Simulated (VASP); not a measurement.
# Cl (Im-3m) in VASP: notebook

Cl is run at these levels: PBE; tasks: single point.

Everything below comes from runs of VASP 6.6.1. Logs are shortened: lines on timing, memory, paths and dates and some standing lists are left out, and cuts for length are marked.

## (1) The cell of the first run

The structure is cubic, space group Im-3m (No. 229). Conventional cell: a = 3.257 Å, b = 3.257 Å, c = 3.257 Å, α = 90.00°, β = 90.00°, γ = 90.00°. Cl (site symmetry m-3m) has 14 Cl at 2.82 to 3.26 Å within 3.7 Å.

## (2) Single point, PBE, non-collinear spin, zero start, spin-orbit coupling

INCAR

```
SYSTEM = Cl
PREC     = Accurate       ! precision mode
ENCUT    = 500            ! plane-wave cutoff, eV
EDIFF    = 1E-6           ! SCF threshold, eV
ISMEAR   = -1             ! smearing method
SIGMA    = 0.1            ! smearing width, eV
LREAL    = .FALSE.        ! projectors in reciprocal space
LASPH    = .TRUE.         ! aspherical terms in the spheres
NELM     = 200            ! most SCF steps
ALGO     = Normal         ! electronic algorithm
ISIF     = 2              ! what is computed and relaxed
LWAVE    = .FALSE.        ! write WAVECAR
LCHARG   = .FALSE.        ! write CHGCAR
MAGMOM   = 0 0 0          ! initial moments
LORBIT   = 11             ! projections on sites
LSORBIT  = .TRUE.         ! spin-orbit coupling
GGA_COMPAT= .FALSE.      
LORBMOM  = .TRUE.       
GGA      = PE             ! functional
NBANDS   = 18             ! bands
```

KPOINTS

```
Automatic mesh
0
G
  17 17 17
  0 0 0
```

POSCAR

```
Cl
1.0
   -1.6286663500      1.6286663500      1.6286663500
    1.6286663500     -1.6286663500      1.6286663500
    1.6286663500      1.6286663500     -1.6286663500
Cl
1
Direct
    0.0000000000      0.0000000000      0.0000000000
```

Potentials or basis: VASP PAW PBE potentials, release 64 (Cl).

The run is started by

```
$ cat potpaw_PBE.64/Cl/POTCAR > POTCAR
$ mpirun -np 1 vasp_ncl > vasp.out
```

OUTCAR:

```text
SYSTEM = Cl
   PREC = Accurate
   ENCUT = 500
   EDIFF = 1E-6
   ISMEAR = -1
   LREAL = .FALSE.
   LASPH = .TRUE.
   NELM = 200
   ISIF = 2
   LORBIT = 11
   LSORBIT = .TRUE.
   GGA = PE

 ion  position               nearest neighbor table
   1  0.000  0.000  0.000-

  LATTYP: Found a body centered cubic cell.
 ALAT       =     3.2573327000

  Lattice vectors:

 A1 = (  -1.6286663500,   1.6286663500,   1.6286663500)
 A2 = (   1.6286663500,  -1.6286663500,   1.6286663500)
 A3 = (   1.6286663500,   1.6286663500,  -1.6286663500)

Analysis of symmetry for initial positions (statically):
=====================================================================
 Subroutine PRICEL returns:
 Original cell was already a primitive cell.

 Routine SETGRP: Setting up the symmetry group for a
 body centered cubic supercell.

 Subroutine GETGRP returns: Found 48 space group operations
 (whereof 48 operations were pure point group operations)
 out of a pool of 48 trial point group operations.

The static configuration has the point symmetry O_h .

Analysis of symmetry for dynamics (positions and initial velocities):
=====================================================================
 Subroutine PRICEL returns:
 Original cell was already a primitive cell.

 Routine SETGRP: Setting up the symmetry group for a
 body centered cubic supercell.

 Subroutine GETGRP returns: Found 48 space group operations
 (whereof 48 operations were pure point group operations)
 out of a pool of 48 trial point group operations.

The dynamic configuration has the point symmetry O_h .

Analysis of structural, dynamic, and magnetic symmetry:
=====================================================================
 Subroutine PRICEL returns:
 Original cell was already a primitive cell.

 Routine SETGRP: Setting up the symmetry group for a
 body centered cubic supercell.

 Subroutine GETGRP returns: Found 48 space group operations
 (whereof 48 operations were pure point group operations)
 out of a pool of 48 trial point group operations.

The overall configuration has the point symmetry O_h .

 Subroutine INISYM returns: Found 48 space group operations
 (whereof 48 operations are pure point group operations),
 and found     1 'primitive' translations

----------------------------------------------------------------------------------------

                                     Primitive cell

  volume of cell :      17.2805

  direct lattice vectors                    reciprocal lattice vectors
    -1.628666350  1.628666350  1.628666350     0.000000000  0.306999650  0.306999650
     1.628666350 -1.628666350  1.628666350     0.306999650  0.000000000  0.306999650
     1.628666350  1.628666350 -1.628666350     0.306999650  0.306999650  0.000000000

  length of vectors
     2.820932867  2.820932867  2.820932867     0.434163069  0.434163069  0.434163069

  position of ions in fractional coordinates (direct lattice)
     0.000000000  0.000000000  0.000000000

  ion indices of the primitive-cell ions
   primitive index   ion index
                 1           1

----------------------------------------------------------------------------------------

 KPOINTS: Automatic mesh

Automatic generation of k-mesh.
 Grid dimensions read from file:
 generate k-points for:   17   17   17

 Generating k-lattice:

  Cartesian coordinates                     Fractional coordinates (reciprocal lattice)
     0.000000000  0.018058803  0.018058803     0.058823529  0.000000000  0.000000000
     0.018058803  0.000000000  0.018058803     0.000000000  0.058823529  0.000000000
     0.018058803  0.018058803  0.000000000     0.000000000  0.000000000  0.058823529

  Length of vectors
     0.025539004  0.025539004  0.025539004

  Shift w.r.t. Gamma in fractional coordinates (k-lattice)
     0.000000000  0.000000000  0.000000000

[... 43 lines left out ...]
   ICHARG =      2    charge: 1-file 2-atom 10-const
   ISPIN  =      1    spin polarized calculation?
   LNONCOLLINEAR =      T non collinear calculations
   LSORBIT =      T    spin-orbit coupling
   LASPH  =      T    aspherical Exc in radial PAW
   ENCUT  =  500.0 eV  36.75 Ry    6.06 a.u.   5.14  5.14  5.14*2*pi/ulx,y,z
   NELM   =    200;   NELMIN=  2; NELMDL= -5     # of ELM steps
   EDIFF  = 0.1E-05   stopping-criterion for ELM
   LREAL  =      F    real-space projection
   EDIFFG = 0.1E-04   stopping-criterion for IOM
   NSW    =      0    number of steps for IOM
   IBRION =     -1    ionic relax: 0-MD 1-quasi-New 2-CG
   NFREE  =      0    steps in history (QN), initial steepest desc. (CG)
   ISIF   =      2    stress and relaxation
   ISYM   =      2    0-nonsym 1-usesym 2-fastsym
   POTIM  = 0.5000    time-step for ionic-motion
   TEBEG  =    0.0;   TEEND  =   0.0 temperature during run
   PSTRESS=    0.0 pullay stress
   NELECT =       7.0000    total number of electrons
   NUPDOWN=      -1.0000    fix difference up-down
   EMIN   =  10.00;   EMAX   =-10.00  energy-range for DOS
   EFERMI =   0.00;   METHOD = LEGACY
   ISMEAR =    -1;   SIGMA  =   0.10  broadening in eV -4-tet -1-fermi 0-gaus
   EFERMI_NEDOS =   21; number of points for ismear=-14 and -15
   IALGO  =     38    algorithm
   IMIX   =      4    mixing-type and parameters
     AMIX     =   0.40;   BMIX     =  1.00
     AMIX_MAG =   1.60;   BMIX_MAG =  1.00
  volume/ion in A,a.u.               =      17.28       116.61
  Fermi-wavevector in a.u.,A,eV,Ry     =   1.211310  2.289044 19.963454  1.467273
  Thomas-Fermi vector in A             =   2.346830
   LORBIT       =     11    0 simple, 1 ext, 2 COOP (PROOUT), +10 PAW based schemes
   GGA     = PE    functional components
   LHFCALC =     F    Hartree Fock is set to
   AEXX    =    0.0000 exact exchange contribution
   IVDW    =     0    specifies the selected vdW correction
   LEPSILON=     F    determine dielectric tensor
   LRPA    =     F    only Hartree local field effects (RPA)
  energy-cutoff  :      500.00
  volume of cell :       17.28
 maximum number of plane-waves:       912
 NGX is ok and might be reduce to    24

 number of electron       7.0000000 magnetization       0.0000000      0.0000000      0.0000000

 number of electron       7.0000001 magnetization      -0.0000000     -0.0000000      0.0000000

 number of electron       7.0000001 magnetization       0.0000000      0.0000000     -0.0000000

 Free energy of the ion-electron system (eV)
  ---------------------------------------------------
  ext. energy  EPLUGINS =         0.00000000
  ---------------------------------------------------
  free energy    TOTEN  =        -0.86784678 eV

  energy without entropy =       -0.81949929  energy(sigma->0) =       -0.84367303

 E-fermi :   4.5019     XC(G=0): -10.5818

 val. band max:        4.4837325090   @ k =   0.1176   0.1176   0.0588
 cond. band min:       4.5179891476   @ k =  -0.2941   0.2941   0.1176
 fundamental gap:      0.0342566386
 Fermi energy:         4.5018760936

 k-point     1 :       0.0000    0.0000    0.0000
  band No.  band energies     occupation
      1     -12.5312      1.00000
      2     -12.5312      1.00000
      3       5.3719      0.00017
      4       5.3719      0.00017
      5       5.5477      0.00003
      6       5.5477      0.00003
[... 481 lines left out ...]
      5       3.5772      0.99990
      6       3.5772      0.99990
[... 10 lines left out ...]
     17      23.8323      0.00000
     18      23.8323      0.00000

 [... further k-points ...]

------------------------ aborting loop because EDIFF is reached ----------------------------------------

  FORCE on cell =-STRESS in cart. coord.  units (eV):
  Direction    XX          YY          ZZ          XY          YZ          ZX
  --------------------------------------------------------------------------------------
  -------------------------------------------------------------------------------------
  Total        1.2808399      1.2808399      1.2808399      0.0000000      0.0000000      0.0000000
  in kB      118.7542244    118.7542244    118.7542244      0.0000000      0.0000000      0.0000000
  external PRESSURE =     118.7542244 kB  Pullay stress =       0.0000000 kB

 VOLUME and BASIS-vectors are now :
 -----------------------------------------------------------------------------
  energy-cutoff  :      500.00
  volume of cell :       17.28
      direct lattice vectors                 reciprocal lattice vectors
    -1.628666350  1.628666350  1.628666350     0.000000000  0.306999650  0.306999650
     1.628666350 -1.628666350  1.628666350     0.306999650  0.000000000  0.306999650
     1.628666350  1.628666350 -1.628666350     0.306999650  0.306999650  0.000000000

 POSITION                                       TOTAL-FORCE (eV/Angst)
 -----------------------------------------------------------------------------------
      0.00000      0.00000      0.00000        -0.000000     -0.000000      0.000000
 -----------------------------------------------------------------------------------
    total drift:                                0.000000     -0.000000      0.000000

  FREE ENERGIE OF THE ION-ELECTRON SYSTEM (eV)
  ---------------------------------------------------
  free  energy   TOTEN  =        -0.8678467803 eV

  energy  without entropy=       -0.8194992890  energy(sigma->0) =       -0.84367303

 orbital moment (x)

 # of ion     p       tot
 --------------------------------
  1         0.000   0.000
 --------------------------------
            0.000   0.000

 orbital moment (y)

 # of ion     p       tot
 --------------------------------
  1        -0.000  -0.000
 --------------------------------
           -0.000  -0.000

 orbital moment (z)

 # of ion     p       tot
 --------------------------------
  1         0.000   0.000
 --------------------------------
            0.000   0.000

 Spin-Orbit-Coupling matrix elements

 Ion:    1  E_soc:     -0.0065248
 l=   1
     0.0000000    -0.0010875    -0.0010875
    -0.0010875     0.0000000    -0.0010875
    -0.0010875    -0.0010875     0.0000000
 l=   2
     0.0000000     0.0000000     0.0000000     0.0000000     0.0000000
     0.0000000     0.0000000     0.0000000     0.0000000     0.0000000
     0.0000000     0.0000000     0.0000000     0.0000000     0.0000000
     0.0000000     0.0000000     0.0000000     0.0000000     0.0000000
     0.0000000     0.0000000     0.0000000     0.0000000     0.0000000
 l=   3
     0.0000000     0.0000000     0.0000000     0.0000000     0.0000000     0.0000000     0.0000000
     0.0000000     0.0000000     0.0000000     0.0000000     0.0000000     0.0000000     0.0000000
     0.0000000     0.0000000     0.0000000     0.0000000     0.0000000     0.0000000     0.0000000
     0.0000000     0.0000000     0.0000000     0.0000000     0.0000000     0.0000000     0.0000000
     0.0000000     0.0000000     0.0000000     0.0000000     0.0000000     0.0000000     0.0000000
     0.0000000     0.0000000     0.0000000     0.0000000     0.0000000     0.0000000     0.0000000
     0.0000000     0.0000000     0.0000000     0.0000000     0.0000000     0.0000000     0.0000000

 total charge

# of ion       s       p       d       tot
------------------------------------------
    1        1.649   3.277   0.000   4.926

 magnetization (x)

# of ion       s       p       d       tot
------------------------------------------
    1        0.000   0.000   0.000   0.000

 magnetization (y)

# of ion       s       p       d       tot
------------------------------------------
    1       -0.000  -0.000   0.000  -0.000

 magnetization (z)

# of ion       s       p       d       tot
------------------------------------------
    1        0.000  -0.000   0.000  -0.000
```

Run time: 1.7 min. Hardware: 1 thread of Intel Xeon 8481C, shared host; peak memory 0.23 GiB.

Results:

- Free energy: -0.8678 eV
- Pressure: 11.9 GPa
- Net moment: 0.00 μB per cell
- Valence electrons inside the program's atomic spheres: Cl 4.93

Moments on the atoms (μB; x, y, z):
```
Cl  0.00 0.00 0.00
```

Caveat: the cell stands under pressure.

## (3) Single point, PBE (12.96 Å³/atom)

This run uses another cell than the first one, of 12.96 Å³/atom.

INCAR

```
PREC = Accurate
ENCUT = 500
EDIFF = 1E-6
ISMEAR = -1
SIGMA = 0.1
LREAL = False
LASPH = True
NELM = 120
ALGO = Normal
ISIF = 2
LWAVE = False
LCHARG = True
GGA = PE
LELF = True
LVHAR = True
NBANDS = 10
GGA_COMPAT = False
```

KPOINTS

```
regular mesh
0
Gamma
  17 17 17
```

POSCAR

```
Cl
1.0
   -1.4797415818      1.4797415818      1.4797415818
    1.4797415818     -1.4797415818      1.4797415818
    1.4797415818      1.4797415818     -1.4797415818
Cl
1
Direct
    0.0000000000      0.0000000000      0.0000000000
```

Potentials or basis: VASP PAW PBE potentials, release 64 (Cl).

The run is started by

```
$ cat potpaw_PBE.64/Cl/POTCAR > POTCAR
$ mpirun -np 1 vasp_std > vasp.out
```

It took 16 s on 1 thread of Intel Xeon 8481C, shared host; peak memory 0.13 GiB.

The run converged. Its results:

| Property | Result |
| --- | --- |
| Free energy | -0.0846 eV |
| Pressure | 54.9 GPa |
| Band gap on the k mesh | zero (an odd number of electrons rules out a gap without spin polarisation) |

Levels at points of the mesh, in eV from the Fermi level:
```csv
k point,band 2,band 3,band 4,band 5,band 6,band 7
"(0.00, 0.00, 0.00)",1.68,1.68,1.68,13.67,13.67,13.67
```

Caveat: the cell stands under pressure; an odd number of electrons without spin polarisation forces a metal; a magnetic or distorted state may lie lower.

The gap in the log of VASP goes by the Fermi energy; the results here count the filled bands.